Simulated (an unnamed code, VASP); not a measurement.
## Mg3S2 in VASP and in the unnamed code

```
Mg S
1.0
     1.82700    3.16363    0.00682
    -1.82597    3.16380   -0.00522
    -0.05033   -0.06280   17.29772
Mg S
6 4
Direct
  0.58379 0.83406 0.17656
  0.91809 0.16877 0.67654
  0.24847 0.49745 0.82349
  0.24918 0.49880 0.32349
  0.91617 0.16614 0.99940
  0.58395 0.83410 0.49938
  0.25029 0.50028 0.08843
  0.25123 0.50211 0.58835
  0.91671 0.16637 0.41213
  0.58212 0.83192 0.91223
```

Change from the starting cell: cell x1, atoms moved at random (sigma 0.1 Å) and cell strained at random (1.5 %), then relaxed without symmetry.

Alike in both runs: functional PBE; k mesh 8 × 8 × 2; occupations gaussian, width 0.2 eV; no spin polarisation.

The unnamed code relaxed the structure, and its values are those at the end. VASP's run is a single point on that final structure, the one shown.

```csv
,VASP,unnamed code
version,VASP 6.6.1,unnamed code
potentials or method,"VASP PAW PBE potentials, release 64 (Mg, S)","scalar-relativistic, plane waves, PAW"
plane-wave cutoff (eV),600,420
valence electrons in the cell,36,84
```

|  | VASP | unnamed code | unnamed code less VASP |
| --- | --- | --- | --- |
| gap on the k mesh at the Fermi level (eV) | none | none | - |
| pressure (GPa) | -0.2 | 0.0 | +0.20 |
| rms of the force components (eV/Å) | 0.006 | 0.005 | -0.0011 |

A gap of «none» marks a metal or a gap that the smearing closes. With one functional, cell and mesh, what is left measures potentials, basis and numerics. VASP's potentials hold 36 valence electrons a cell and the unnamed code's 84, so a difference there can come from the potentials and not from the codes.

Time and hardware:

|  | VASP | unnamed code |
| --- | --- | --- |
| wall time | not given | 89 s |
| run on | 1 core | 1 thread |
| processor | virtual AMD Turin | AMD EPYC 9R45 (Zen 5) |
| launch command | `mpirun -np 1 vasp_std > vasp.out` | `dft run input.yaml --threads 1 --pin off --max-ram 2560MiB --backend cpu --events-out ev --progress --plain --runs-dir out` |

Each run was timed once on a shared host, so it is rough. The unnamed code's time covers its whole relaxation, of 5 steps. The unnamed code was a development build. These times show the scale of the cost.
